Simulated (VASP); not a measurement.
# WS2 in VASP: single point with PBEsol+D3(BJ)

Aim: the single point of WS2 with PBEsol+D3(BJ).

Everything below comes from runs of VASP 6.6.1. Logs are shortened: lines on timing, memory, paths and dates and some standing lists are left out, and cuts for length are marked.

## (1) The cell of the first run

The cell holds a sheet with vacuum, 3 atoms: a = 3.124 Å, b = 3.124 Å, c = 30.080 Å, α = 90.00°, β = 90.00°, γ = 120.00°.

## (2) Single point, PBEsol+D3(BJ)

Input file INCAR:

```
SYSTEM = WS2
PREC = Accurate
ENCUT = 400
EDIFF = 1E-6
ISMEAR = 0
SIGMA = 0.03
LREAL = .False.
LASPH = .True.
NELM = 120
ALGO = Normal
ISIF = 2
LWAVE = .False.
LCHARG = .False.
LDIPOL = .True.
IDIPOL = 3
DIPOL = 0.5 0.5 0.285
GGA = PS
IVDW = 12
NBANDS = 20
GGA_COMPAT = .False.
NELMDL = -8
```

Input file KPOINTS:

```
regular mesh
0
Gamma
  12 12 1
  0 0 0
```

Input file POSCAR:

```
WS2
1.0
    3.1238469607      0.0000000000      0.0000000000
   -1.5619234804      2.7053308255      0.0000000000
    0.0000000000      0.0000000000     30.0800000023
S W
2 1
Direct
    0.6666666667      0.3333333333      0.2326289451
    0.6666666667      0.3333333333      0.3371848846
    0.3333333333      0.6666666667      0.2849069149
```

Potentials or basis: VASP PAW PBE potentials, release 64 (S, W_sv).

Run with:

```console
$ cat potpaw_PBE.64/S/POTCAR potpaw_PBE.64/W_sv/POTCAR > POTCAR
$ mpirun -np 1 vasp_std > vasp.out
```

OUTCAR:

```text
SYSTEM = WS2
   PREC = Accurate
   ENCUT = 400
   EDIFF = 1E-6
   ISMEAR = 0
   LREAL = .False.
   LASPH = .True.
   NELM = 120
   ISIF = 2
   GGA = PS
   IVDW = 12
   NELMDL = -8
 IVDW          = 12

 ion  position               nearest neighbor table
   1  0.667  0.333  0.233-   3 2.39   3 2.39   3 2.39
   2  0.667  0.333  0.337-   3 2.39   3 2.39   3 2.39
   3  0.333  0.667  0.285-   2 2.39   2 2.39   2 2.39   1 2.39   1 2.39   1 2.39

  LATTYP: Found a hexagonal cell.
 ALAT       =     3.1238469607
 C/A-ratio  =     9.6291528941

  Lattice vectors:

 A1 = (   3.1238469607,   0.0000000000,   0.0000000000)
 A2 = (  -1.5619234804,   2.7053308255,   0.0000000000)
 A3 = (   0.0000000000,   0.0000000000,  30.0800000023)

Analysis of symmetry for initial positions (statically):
=====================================================================
 Subroutine PRICEL returns:
 Original cell was already a primitive cell.

 Routine SETGRP: Setting up the symmetry group for a
 hexagonal supercell.

 Subroutine GETGRP returns: Found 12 space group operations
 (whereof  6 operations were pure point group operations)
 out of a pool of 24 trial point group operations.

The static configuration has the point symmetry C_3v.
 The point group associated with its full space group is D_3h.

Analysis of symmetry for dynamics (positions and initial velocities):
=====================================================================
 Subroutine PRICEL returns:
 Original cell was already a primitive cell.

 Routine SETGRP: Setting up the symmetry group for a
 hexagonal supercell.

 Subroutine GETGRP returns: Found 12 space group operations
 (whereof  6 operations were pure point group operations)
 out of a pool of 24 trial point group operations.

The dynamic configuration has the point symmetry C_3v.
 The point group associated with its full space group is D_3h.

 Subroutine INISYM returns: Found 12 space group operations
 (whereof  6 operations are pure point group operations),
 and found     1 'primitive' translations

----------------------------------------------------------------------------------------

                                     Primitive cell

  volume of cell :     254.2073

  direct lattice vectors                    reciprocal lattice vectors
     3.123846961  0.000000000  0.000000000     0.320118115  0.184820280  0.000000000
[... 85 lines left out ...]
   NSW    =      0    number of steps for IOM
   IBRION =     -1    ionic relax: 0-MD 1-quasi-New 2-CG
   NFREE  =      0    steps in history (QN), initial steepest desc. (CG)
   ISIF   =      2    stress and relaxation
   ISYM   =      2    0-nonsym 1-usesym 2-fastsym
   POTIM  = 0.5000    time-step for ionic-motion
   TEBEG  =    0.0;   TEEND  =   0.0 temperature during run
   PSTRESS=    0.0 pullay stress
   NELECT =      26.0000    total number of electrons
   NUPDOWN=      -1.0000    fix difference up-down
   EMIN   =  10.00;   EMAX   =-10.00  energy-range for DOS
   EFERMI =   0.00;   METHOD = LEGACY
   ISMEAR =     0;   SIGMA  =   0.03  broadening in eV -4-tet -1-fermi 0-gaus
   EFERMI_NEDOS =   21; number of points for ismear=-14 and -15
   IALGO  =     38    algorithm
   IMIX   =      4    mixing-type and parameters
     AMIX     =   0.40;   BMIX     =  1.00
     AMIX_MAG =   1.60;   BMIX_MAG =  1.00
  volume/ion in A,a.u.               =      84.74       571.83
  Fermi-wavevector in a.u.,A,eV,Ry     =   0.765602  1.446779  7.975015  0.586147
  Thomas-Fermi vector in A             =   1.865759
   LORBIT       =      0    0 simple, 1 ext, 2 COOP (PROOUT), +10 PAW based schemes
   GGA     = PS    functional components
   LHFCALC =     F    Hartree Fock is set to
   AEXX    =    0.0000 exact exchange contribution
   IVDW    =    12    specifies the selected vdW correction
   LEPSILON=     F    determine dielectric tensor
   LRPA    =     F    only Hartree local field effects (RPA)
 non-spin polarized calculation
 Gauss-broadening in eV      SIGMA  =   0.03
  energy-cutoff  :      400.00
  volume of cell :      254.21
 maximum number of plane-waves:      4653
   NGX = 11   NGY = 11   NGZ = 99

 dipolmoment           0.000000      0.000000     -0.000026 electrons x Angstroem

 number of electron      26.0000005 magnetization

 dipolmoment           0.000000      0.000000      0.000005 electrons x Angstroem

 Free energy of the ion-electron system (eV)
  ---------------------------------------------------
  ext. energy  EPLUGINS =         0.00000000
  ---------------------------------------------------
  free energy    TOTEN  =       -25.24178960 eV

  energy without entropy =      -25.24178960  energy(sigma->0) =      -25.24178960

 E-fermi :  -2.8903     XC(G=0):  -2.6364

 val. band max:       -3.0787398187   @ k =   0.3333   0.3333   0.0000
 cond. band min:      -1.0882200689   @ k =   0.1667   0.1667   0.0000
 fundamental gap:      1.9905197498
 Fermi energy:        -2.8903486059

 k-point     1 :       0.0000    0.0000    0.0000
  band No.  band energies     occupation
      1     -76.9577      2.00000
      2     -41.2547      2.00000
      3     -41.0333      2.00000
      4     -41.0333      2.00000
      5     -18.0491      2.00000
      6     -16.3553      2.00000
[... 426 lines left out ...]
     19       4.1870      0.00000
     20       6.3030      0.00000

------------------------ aborting loop because EDIFF is reached ----------------------------------------

 vacuum level on the upper side and lower side of the slab       (xc-potential included)        -0.007        -0.007

 Edisp (eV)   -0.75641

 E8    (eV) :    -0.5100

  FORCE on cell =-STRESS in cart. coord.  units (eV):
  Direction    XX          YY          ZZ          XY          YZ          ZX
  --------------------------------------------------------------------------------------
  -------------------------------------------------------------------------------------
  Total       0.03180     0.03180     0.03601    -0.00000    -0.00000     0.00000
  in kB       0.20045     0.20045     0.22694    -0.00000    -0.00000     0.00000
  external pressure =        0.21 kB  Pullay stress =        0.00 kB

 VOLUME and BASIS-vectors are now :
 -----------------------------------------------------------------------------
  energy-cutoff  :      400.00
  volume of cell :      254.21
      direct lattice vectors                 reciprocal lattice vectors
     3.123846961  0.000000000  0.000000000     0.320118115  0.184820280  0.000000000
    -1.561923480  2.705330825  0.000000000     0.000000000  0.369640560  0.000000000
     0.000000000  0.000000000 30.080000002     0.000000000  0.000000000  0.033244681

 POSITION                                       TOTAL-FORCE (eV/Angst)
 -----------------------------------------------------------------------------------
      1.56192      0.90178      6.99748        -0.000000      0.000000     -0.020048
      1.56192      0.90178     10.14252         0.000000      0.000000      0.020048
     -0.00000      1.80355      8.57000         0.000000      0.000000      0.000000
 -----------------------------------------------------------------------------------
    total drift:                                0.000001     -0.000000      0.000219

  FREE ENERGIE OF THE ION-ELECTRON SYSTEM (eV)
  ---------------------------------------------------
  free  energy   TOTEN  =       -25.9981988951 eV

  energy  without entropy=      -25.9981988951  energy(sigma->0) =      -25.99819890

 vacuum level on the upper side and lower side of the slab         2.593         2.593
```

OSZICAR:

```text
N       E                     dE             d eps       ncg     rms          rms(c)
DAV:   1     0.163473759376E+03    0.16347E+03   -0.11779E+04   936   0.805E+02
DAV:   2    -0.100985814659E+02   -0.17357E+03   -0.16886E+03  1028   0.209E+02
DAV:   3    -0.262511004650E+02   -0.16153E+02   -0.16078E+02  1064   0.637E+01
[... 19 lines left out ...]
DAV:  23    -0.252417839677E+02   -0.88244E-05   -0.33406E-07   732   0.199E-03    0.349E-03
DAV:  24    -0.252417860752E+02   -0.21076E-05   -0.64337E-08   664   0.132E-03    0.241E-03
DAV:  25    -0.252417878275E+02   -0.17522E-05   -0.49099E-08   564   0.104E-03    0.832E-04
DAV:  26    -0.252417893345E+02   -0.15070E-05   -0.39361E-08   668   0.662E-04    0.115E-03
DAV:  27    -0.252417895997E+02   -0.26523E-06   -0.18143E-09   560   0.228E-04
   1 F= -.25998199E+02 E0= -.25998199E+02  d E =-.175765E-20
```

stdout:

```text
POSCAR found type information on POSCAR S W
 POSCAR found :  2 types and       3 ions
 scaLAPACK will be used
 -----------------------------------------------------------------------------
|                                                                             |
|                                                                             |
|     You enforced a specific xc type in the INCAR file but a different       |
|     I HOPE YOU KNOW WHAT YOU ARE DOING!                                     |
|                                                                             |
 -----------------------------------------------------------------------------

 LDA part: xc-table for (Slater+PW92), standard interpolation
 POSCAR, INCAR and KPOINTS ok, starting setup
 FFT: planning ... GRIDC
 FFT: planning ... GRID_SOFT
 FFT: planning ... GRID
 WAVECAR not read
 entering main loop
```

Wall time 82 s (1 thread of Intel Xeon 8481C, shared host); peak memory 0.29 GiB.

Results:

- Free energy: -25.9982 eV
- Largest force: 0.020 eV/Å
- Band gap on the k mesh: 1.99 eV (least direct gap 2.04 eV)
- Dispersion energy per atom: -0.252 eV

Forces on the atoms (eV/Å):
```
S    0.000  0.000 -0.020
S    0.000  0.000  0.020
W    0.000  0.000  0.000
```

Caveat: the PAW data sets were made with another functional, which shifts forces and pressure a little; spin-orbit coupling is left out, which moves the levels of the heavy elements.
